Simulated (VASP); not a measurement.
# SiC (Cmc2_1) in VASP: further runs

The runs below take SiC through single point, with LDA.

Everything below comes from runs of VASP 6.6.1. Logs are shortened: lines on timing, memory, paths and dates and some standing lists are left out, and cuts for length are marked.

## 1. The cell of the first run

The structure is orthorhombic, space group Cmc2_1 (No. 36). The conventional cell has a = 3.076 Å, b = 5.328 Å, c = 5.048 Å, α = 90.00°, β = 90.00°, γ = 90.00°. Within 2.5 Å of Si (site symmetry m) lie 4 C at 1.86 to 2.03 Å. C (site symmetry m) has 4 Si at 1.86 to 2.03 Å within 2.5 Å.

## 2. Single point, LDA (atoms displaced along a vibrational mode)

The input, INCAR:

```
PREC = Accurate
ENCUT = 520
EDIFF = 1E-6
ISMEAR = 0
SIGMA = 0.05
LREAL = False
LASPH = True
NELM = 60
ALGO = Normal
ISIF = 2
LWAVE = False
LCHARG = False
GGA = CA
NBANDS = 16
```

The input, KPOINTS:

```
Automatic mesh
0
Gamma
  12 12 6
```

The input, POSCAR:

```
SiC
1.0
    3.0759982064      0.0000000000      0.0000000000
   -1.5379991032      2.6638925888      0.0000000000
    0.0000000000      0.0000000000      5.0480000000
Si C
2 2
Direct
    0.2770247567      0.5540495134      0.0000000000
    0.7229752433      0.4459504866      0.5000000000
    0.3844212833      0.7688425667      0.3850000000
    0.6155787167      0.2311574333      0.8850000000
```

Potentials or basis: VASP PAW LDA potentials, release 64 (Si, C).

Command:

```console
$ cat potpaw_LDA.64/Si/POTCAR potpaw_LDA.64/C/POTCAR > POTCAR
$ mpirun -np 1 vasp_std > vasp.out
```

OUTCAR:

```text
PREC = Accurate
   ENCUT = 520
   EDIFF = 1E-6
   ISMEAR = 0
   LREAL = False
   LASPH = True
   NELM = 60
   ISIF = 2
   GGA = CA

 ion  position               nearest neighbor table
   1  0.277  0.554  0.000-   4 1.86   4 1.86   4 1.89   3 2.03   2 2.97   2 2.97   2 2.97   2 2.97

   2  0.723  0.446  0.500-   3 1.86   3 1.86   3 1.89   4 2.03   1 2.97   1 2.97   1 2.97   1 2.97

   3  0.384  0.769  0.385-   2 1.86   2 1.86   2 1.89   1 2.03
   4  0.616  0.231  0.885-   1 1.86   1 1.86   1 1.89   2 2.03

  LATTYP: Found a hexagonal cell.
 ALAT       =     3.0759982064
 C/A-ratio  =     1.6410932846

  Lattice vectors:

 A1 = (   3.0759982064,   0.0000000000,   0.0000000000)
 A2 = (  -1.5379991032,   2.6638925888,   0.0000000000)
 A3 = (   0.0000000000,   0.0000000000,   5.0480000000)

Analysis of symmetry for initial positions (statically):
=====================================================================
 Subroutine PRICEL returns:
 Original cell was already a primitive cell.

 Routine SETGRP: Setting up the symmetry group for a
 hexagonal supercell.

 Subroutine GETGRP returns: Found  4 space group operations
 (whereof  2 operations were pure point group operations)
 out of a pool of 24 trial point group operations.

The static configuration has the point symmetry C_1h.
 The point group associated with its full space group is C_2v.

Analysis of symmetry for dynamics (positions and initial velocities):
=====================================================================
 Subroutine PRICEL returns:
 Original cell was already a primitive cell.

 Routine SETGRP: Setting up the symmetry group for a
 hexagonal supercell.

 Subroutine GETGRP returns: Found  4 space group operations
 (whereof  2 operations were pure point group operations)
 out of a pool of 24 trial point group operations.

The dynamic configuration has the point symmetry C_1h.
 The point group associated with its full space group is C_2v.

 Subroutine INISYM returns: Found  4 space group operations
 (whereof  2 operations are pure point group operations),
 and found     1 'primitive' translations

----------------------------------------------------------------------------------------

                                     Primitive cell

  volume of cell :      41.3640

  direct lattice vectors                    reciprocal lattice vectors
     3.075998206  0.000000000  0.000000000     0.325097719  0.187695255  0.000000000
[... 93 lines left out ...]
   NSW    =      0    number of steps for IOM
   IBRION =     -1    ionic relax: 0-MD 1-quasi-New 2-CG
   NFREE  =      0    steps in history (QN), initial steepest desc. (CG)
   ISIF   =      2    stress and relaxation
   ISYM   =      2    0-nonsym 1-usesym 2-fastsym
   POTIM  = 0.5000    time-step for ionic-motion
   TEBEG  =    0.0;   TEEND  =   0.0 temperature during run
   PSTRESS=    0.0 pullay stress
   NELECT =      16.0000    total number of electrons
   NUPDOWN=      -1.0000    fix difference up-down
   EMIN   =  10.00;   EMAX   =-10.00  energy-range for DOS
   EFERMI =   0.00;   METHOD = LEGACY
   ISMEAR =     0;   SIGMA  =   0.05  broadening in eV -4-tet -1-fermi 0-gaus
   EFERMI_NEDOS =   21; number of points for ismear=-14 and -15
   IALGO  =     38    algorithm
   IMIX   =      4    mixing-type and parameters
     AMIX     =   0.40;   BMIX     =  1.00
     AMIX_MAG =   1.60;   BMIX_MAG =  1.00
  volume/ion in A,a.u.               =      10.34        69.78
  Fermi-wavevector in a.u.,A,eV,Ry     =   1.192818  2.254099 19.358564  1.422814
  Thomas-Fermi vector in A             =   2.328847
   LORBIT       =      0    0 simple, 1 ext, 2 COOP (PROOUT), +10 PAW based schemes
   GGA     = CA    functional components
   LHFCALC =     F    Hartree Fock is set to
   AEXX    =    0.0000 exact exchange contribution
   IVDW    =     0    specifies the selected vdW correction
   LEPSILON=     F    determine dielectric tensor
   LRPA    =     F    only Hartree local field effects (RPA)
 non-spin polarized calculation
 Gauss-broadening in eV      SIGMA  =   0.05
  energy-cutoff  :      520.00
  volume of cell :       41.36
 maximum number of plane-waves:      1132
   NGX = 11   NGY = 11   NGZ = 19

 number of electron      16.0000000 magnetization

 Free energy of the ion-electron system (eV)
  ---------------------------------------------------
  ext. energy  EPLUGINS =         0.00000000
  ---------------------------------------------------
  free energy    TOTEN  =       -32.41613449 eV

  energy without entropy =      -32.41613449  energy(sigma->0) =      -32.41613449

 E-fermi :   9.1242     XC(G=0): -11.5896

 val. band max:        8.8769741310   @ k =   0.0000   0.0000   0.0000
 cond. band min:      10.1437869544   @ k =   0.3333   0.3333   0.0000
 fundamental gap:      1.2668128235
 Fermi energy:         9.1242155129

 k-point     1 :       0.0000    0.0000    0.0000
  band No.  band energies     occupation
      1      -7.2293      2.00000
      2      -3.7114      2.00000
      3      -0.1707      2.00000
      4       7.0210      2.00000
      5       7.0571      2.00000
      6       7.5321      2.00000
[... 433 lines left out ...]
      3       0.4409      2.00000
      4       2.3000      2.00000
      5       2.8846      2.00000
      6       4.9616      2.00000
[... 8 lines left out ...]
     15      19.0931      0.00000
     16      20.7818      0.00000

 [... further k-points ...]

------------------------ aborting loop because EDIFF is reached ----------------------------------------

  FORCE on cell =-STRESS in cart. coord.  units (eV):
  Direction    XX          YY          ZZ          XY          YZ          ZX
  --------------------------------------------------------------------------------------
  -------------------------------------------------------------------------------------
  Total       -0.9140737     -1.7363417     -1.3136815      0.0000000      0.0000000      0.0000000
  in kB      -35.4054136    -67.2548538    -50.8836823      0.0000000      0.0000000      0.0000000
  external PRESSURE =     -51.1813166 kB  Pullay stress =       0.0000000 kB

 VOLUME and BASIS-vectors are now :
 -----------------------------------------------------------------------------
  energy-cutoff  :      520.00
  volume of cell :       41.36
      direct lattice vectors                 reciprocal lattice vectors
     3.075998206  0.000000000  0.000000000     0.325097719  0.187695255  0.000000000
    -1.537999103  2.663892589  0.000000000     0.000000000  0.375390511  0.000000000
     0.000000000  0.000000000  5.048000000     0.000000000  0.000000000  0.198098257

 POSITION                                       TOTAL-FORCE (eV/Angst)
 -----------------------------------------------------------------------------------
      0.00000      1.47593      0.00000         0.000000      1.734089      0.783274
      1.53800      1.18796      2.52400        -0.000000     -1.734089      0.783274
     -0.00000      2.04811      1.94348        -0.000000     -0.997967     -0.783274
      1.53800      0.61578      4.46748         0.000000      0.997967     -0.783274
 -----------------------------------------------------------------------------------
    total drift:                               -0.000000     -0.000000     -0.000356

  FREE ENERGIE OF THE ION-ELECTRON SYSTEM (eV)
  ---------------------------------------------------
  free  energy   TOTEN  =       -32.4161344863 eV

  energy  without entropy=      -32.4161344863  energy(sigma->0) =      -32.41613449
```

stdout:

```text
POSCAR found type information on POSCAR SiC
 POSCAR found :  2 types and       4 ions
 scaLAPACK will be used
 LDA part: xc-table for (Slater(with rela. corr.)+CA(PZ))
 , standard interpolation
 POSCAR, INCAR and KPOINTS ok, starting setup
 FFT: planning ... GRIDC
 FFT: planning ... GRID_SOFT
 FFT: planning ... GRID
 WAVECAR not read
 entering main loop
```

Run time: 30 s. Hardware: 1 thread of Intel Xeon 6975P-C (Granite Rapids), shared host; peak memory 0.2 GiB.

What came out:

```
Free energy            : -32.4161 eV
Pressure               : -5.1 GPa
Largest force          : 1.903 eV/Å
Band gap on the k mesh : 1.27 eV (least direct gap 3.60 eV)
```

Forces on the atoms (eV/Å):
```
Si   0.000  1.734  0.783
Si   0.000 -1.734  0.783
C    0.000 -0.998 -0.783
C    0.000  0.998 -0.783
```

Caveat: the cell differs from its parent crystal (atoms displaced along a vibrational mode); the cell stands under tension; forces of over 1 eV/Å act on the atoms, so gaps and moduli don't describe the material at rest. A k mesh can miss the band edges.

## 3. Single point, LDA (atoms displaced along a vibrational mode)

The input, INCAR:

```
ALGO = Normal ; EDIFF = 1E-6
ENCUT = 520 ; ISIF = 2
ISMEAR = 0 ; LASPH = True
LCHARG = True ; LELF = True
LREAL = False ; LVHAR = True
LWAVE = False ; NBANDS = 16
NELM = 80 ; PREC = Accurate
SIGMA = 0.05
```

The input, KPOINTS:

```
k-points
0
Gamma
  12 12 6
```

The input, POSCAR:

```
SiC
1.0
    3.0759982064      0.0000000000      0.0000000000
   -1.5379991032      2.6638925888      0.0000000000
    0.0000000000      0.0000000000      5.0480000000
Si C
2 2
Direct
    0.3755647658      0.7511295316      0.0000000000
    0.6244352342      0.2488704684      0.5000000000
    0.2950173708      0.5900347417      0.3850000000
    0.7049826292      0.4099652583      0.8850000000
```

Potentials or basis: VASP PAW LDA potentials, release 64 (Si, C).

Command:

```console
$ cat potpaw_LDA.64/Si/POTCAR potpaw_LDA.64/C/POTCAR > POTCAR
$ mpirun -np 1 vasp_std > vasp.out
```

Run time: 32 s. Hardware: 1 thread of Intel Xeon 6975P-C (Granite Rapids), shared host; peak memory 0.2 GiB.

The run converged. Its results:

| Item | Value |
| --- | --- |
| Free energy | -32.7362 eV |
| Pressure | -4.4 GPa |
| Largest force | 1.811 eV/Å |
| Band gap on the k mesh | 1.57 eV (least direct gap 3.75 eV) |

Forces on the atoms (eV/Å):
```
Si   0.000 -1.649  0.748
Si   0.000  1.649  0.748
C    0.000  0.597 -0.748
C    0.000 -0.597 -0.748
```

Stress tensor (GPa, compression positive):
```
 0.22  0.00  0.00
 0.00 -8.41  0.00
 0.00  0.00 -5.03
```

Levels at points of the mesh, in eV from the valence-band top:
```
           k point  band 5  band 6  band 7  band 8  band 9  band 10  band 11  band 12
(0.00, 0.00, 0.00)   -1.71   -1.14   -0.17    0.00    4.39     5.21     5.39     6.63
(0.50, 0.00, 0.00)   -5.56   -3.70   -3.52   -2.12    2.46     4.20     6.09     6.09
(0.00, 0.50, 0.00)   -5.61   -3.73   -3.11   -1.65    2.46     2.54     6.04     6.93
(0.00, 0.00, 0.50)   -1.36   -1.36   -1.06   -1.06    5.23     5.23     6.55     6.55
(0.50, 0.00, 0.50)   -3.21   -3.21   -2.09   -2.09    2.50     2.50     4.52     4.52
(0.00, 0.50, 0.50)   -2.87   -2.87   -2.59   -2.59    2.62     2.62     4.68     4.68
```

Caveat: the cell differs from its parent crystal (atoms displaced along a vibrational mode); the stress differs along the axes, from -8 to 0 GPa; forces of over 1 eV/Å act on the atoms, so gaps and moduli don't describe the material at rest.

## 4. Single point, LDA (atoms displaced along a vibrational mode)

The input, INCAR:

```
SYSTEM = SiC
  PREC = Accurate
  ENCUT = 520
  EDIFF = 1E-6
  ISMEAR = 0
  SIGMA = 0.05
  LREAL = .False.
  LASPH = .True.
  NELM = 80
  ALGO = Normal
  ISIF = 2
  LWAVE = .False.
  LCHARG = .False.
  NBANDS = 16
```

The input, KPOINTS:

```
Automatic mesh
0
Gamma
  12 12 6
  0 0 0
```

The input, POSCAR:

```
SiC
1.0
    3.0759982064      0.0000000000      0.0000000000
   -1.5379991032      2.6638925888      0.0000000000
    0.0000000000      0.0000000000      5.0480000000
Si C
2 2
Direct
    0.3051790450      0.6103580900      0.0000000000
    0.6948209550      0.3896419100      0.5000000000
    0.3588773083      0.7177546167      0.3850000000
    0.6411226917      0.2822453833      0.8850000000
```

Command:

```console
$ cat potpaw_LDA.64/Si/POTCAR potpaw_LDA.64/C/POTCAR > POTCAR
$ mpirun -np 1 vasp_std > vasp.out
```

Wall time 28 s (1 thread of Intel Xeon 6975P-C (Granite Rapids), shared host); peak memory 0.2 GiB.

Results (log left out):

| Property | Result |
| --- | --- |
| Free energy | -33.0227 eV |
| Pressure | -4.1 GPa |
| Largest force | 1.238 eV/Å |
| Band gap on the k mesh | 1.94 eV (least direct gap 3.88 eV) |

Forces in eV/Å, atoms in the order of the input:
```
Si   0.000  0.976  0.763
Si   0.000 -0.976  0.763
C    0.000 -0.445 -0.763
C    0.000  0.445 -0.763
```

Stress tensor (GPa, compression positive):
```
-2.79  0.00  0.00
 0.00 -3.05  0.00
 0.00  0.00 -6.40
```

Levels at points of the mesh, in eV from the valence-band top:
```
           k point  band 5  band 6  band 7  band 8  band 9  band 10  band 11  band 12
(0.00, 0.00, 0.00)   -1.63   -0.70   -0.27    0.00    4.56     5.71     5.94     6.82
(0.50, 0.00, 0.00)   -5.57   -3.60   -3.19   -1.72    2.62     3.58     6.11     6.79
(0.00, 0.50, 0.00)   -5.38   -3.71   -3.60   -1.70    2.18     4.62     6.79     6.98
(0.00, 0.00, 0.50)   -1.17   -1.17   -0.99   -0.99    5.51     5.51     6.79     6.79
(0.50, 0.00, 0.50)   -2.96   -2.96   -2.26   -2.26    2.86     2.86     4.78     4.78
(0.00, 0.50, 0.50)   -2.87   -2.87   -2.24   -2.24    2.89     2.89     4.51     4.51
```

Caveat: the cell differs from its parent crystal (atoms displaced along a vibrational mode); the cell stands under tension; forces of over 1 eV/Å act on the atoms, so gaps and moduli don't describe the material at rest. A k mesh can miss the band edges.

## 5. Single point, LDA (atoms displaced along a vibrational mode)

The input, INCAR:

```
PREC = Accurate
ENCUT = 520
EDIFF = 1E-6
ISMEAR = 0
SIGMA = 0.05
LREAL = False
LASPH = True
NELM = 80
ALGO = Normal
ISIF = 2
LWAVE = False
LCHARG = False
GGA = CA
NBANDS = 16
```

The input, KPOINTS:

```
Automatic mesh
0
Gamma
  12 12 6
```

The input, POSCAR:

```
SiC
1.0
    3.0759982064      0.0000000000      0.0000000000
   -1.5379991032      2.6638925888      0.0000000000
    0.0000000000      0.0000000000      5.0480000000
Si C
2 2
Direct
    0.3474104775      0.6948209550      0.0000000000
    0.6525895225      0.3051790450      0.5000000000
    0.3205613458      0.6411226917      0.3850000000
    0.6794386542      0.3588773083      0.8850000000
```

Command:

```console
$ cat potpaw_LDA.64/Si/POTCAR potpaw_LDA.64/C/POTCAR > POTCAR
$ mpirun -np 1 vasp_std > vasp.out
```

Run time: 28 s. Hardware: 1 thread of Intel Xeon 6975P-C (Granite Rapids), shared host; peak memory 0.2 GiB.

It converged, with:

```yaml
Free_energy: -33.1778 eV
Pressure: -3.7 GPa
Largest_force: 0.921 eV/Å
Band_gap_on_the_k_mesh: 2.13 eV (least direct gap 4.02 eV)
```

Forces in eV/Å, atoms in the order of the input:
```
Si   0.000 -0.547  0.741
Si   0.000  0.547  0.741
C    0.000  0.204 -0.741
C    0.000 -0.204 -0.741
```

Stress tensor (GPa, compression positive):
```
-1.61  0.00  0.00
 0.00 -3.15  0.00
 0.00  0.00 -6.39
```

Levels at points of the mesh, in eV from the valence-band top:
```
           k point  band 4  band 5  band 6  band 7  band 8  band 9  band 10  band 11  band 12  band 13
(0.00, 0.00, 0.00)   -1.58   -1.57   -0.48   -0.16    0.00    4.57     5.95     6.10     6.69     7.34
(0.50, 0.00, 0.00)   -6.60   -5.44   -3.57   -3.35   -1.58    2.46     4.26     6.63     6.99     9.38
(0.00, 0.50, 0.00)   -6.53   -5.49   -3.55   -3.19   -1.48    2.54     3.67     6.51     7.10     9.67
(0.00, 0.00, 0.50)   -4.46   -1.04   -1.04   -0.94   -0.94    5.61     5.61     6.98     6.98     7.05
(0.50, 0.00, 0.50)   -8.49   -2.79   -2.79   -2.26   -2.26    3.03     3.03     4.82     4.82    10.10
(0.00, 0.50, 0.50)   -8.53   -2.69   -2.69   -2.41   -2.41    3.04     3.04     4.91     4.91    10.25
```

Caveat: the cell differs from its parent crystal (atoms displaced along a vibrational mode); the cell stands under tension. A k mesh can miss the band edges.

## 6. Single point, LDA (atoms displaced along a vibrational mode)

Changes to INCAR since step 5:

```diff
@@ -7,3 +7,3 @@
 LASPH = True
-NELM = 80
+NELM = 60
 ALGO = Normal
```

KPOINTS is that of step 5.

The input, POSCAR:

```
SiC
1.0
    3.0759982064      0.0000000000      0.0000000000
   -1.5379991032      2.6638925888      0.0000000000
    0.0000000000      0.0000000000      5.0480000000
Si C
2 2
Direct
    0.2840633288      0.5681266575      0.0000000000
    0.7159366712      0.4318733425      0.5000000000
    0.3780352896      0.7560705792      0.3850000000
    0.6219647104      0.2439294208      0.8850000000
```

Potentials or basis: VASP PAW LDA potentials, release 64 (Si, C).

Command:

```console
$ cat potpaw_LDA.64/Si/POTCAR potpaw_LDA.64/C/POTCAR > POTCAR
$ mpirun -np 1 vasp_std > vasp.out
```

It took 32 s on 1 thread of Intel Xeon 6975P-C (Granite Rapids), shared host; peak memory 0.2 GiB.

It converged, with:

| Quantity | Value |
| --- | --- |
| Free energy | -32.6029 eV |
| Pressure | -4.9 GPa |
| Largest force | 1.754 eV/Å |
| Band gap on the k mesh | 1.47 eV (least direct gap 3.80 eV) |

Forces on the atoms (eV/Å):
```
Si   0.000  1.567  0.787
Si   0.000 -1.567  0.787
C    0.000 -0.851 -0.787
C    0.000  0.851 -0.787
```

Stress tensor (GPa, compression positive):
```
-3.28  0.00  0.00
 0.00 -5.59  0.00
 0.00  0.00 -5.69
```

Levels at points of the mesh, in eV from the valence-band top:
```csv
k point,band 6,band 7,band 8,band 9,band 10,band 11
"(0.00, 0.00, 0.00)",-1.17,-0.64,0.00,4.59,5.09,5.69
"(0.50, 0.00, 0.00)",-3.72,-3.14,-2.22,2.76,3.03,5.21
"(0.00, 0.50, 0.00)",-3.99,-3.94,-2.02,1.78,4.65,6.55
"(0.00, 0.00, 0.50)",-1.46,-1.18,-1.18,5.25,5.25,6.45
"(0.50, 0.00, 0.50)",-3.33,-2.24,-2.24,2.45,2.45,4.41
"(0.00, 0.50, 0.50)",-3.16,-2.20,-2.20,2.49,2.49,3.96
```

Caveat: the cell differs from its parent crystal (atoms displaced along a vibrational mode); the cell stands under tension; forces of over 1 eV/Å act on the atoms, so gaps and moduli don't describe the material at rest. A k mesh can miss the band edges.

## 7. The runs side by side

```csv
cell,gap on the mesh (eV),pressure (GPa),largest force (eV/Å)
"as given, atomic positions A",1.27,-5.1,1.90
"as given, atomic positions B",1.57,-4.4,1.81
"as given, atomic positions C",1.94,-4.1,1.24
"as given, atomic positions D",2.13,-3.7,0.92
"as given, atomic positions E",1.47,-4.9,1.75
```

Alike in all rows: task single point; level LDA; potentials or basis VASP PAW LDA potentials, release 64 (Si, C); no spin polarisation; k mesh 12 × 12 × 6; cutoff (eV) 520; smearing gaussian 0.05 eV.

Caveats: the cell stands under tension (at least some runs); forces of over 1 eV/Å act on the atoms, so gaps and moduli don't describe the material at rest (at least some runs); the stress differs along the axes, from -8 to 0 GPa (at least some runs).

Absolute energies hang on the potentials; compare differences alone.
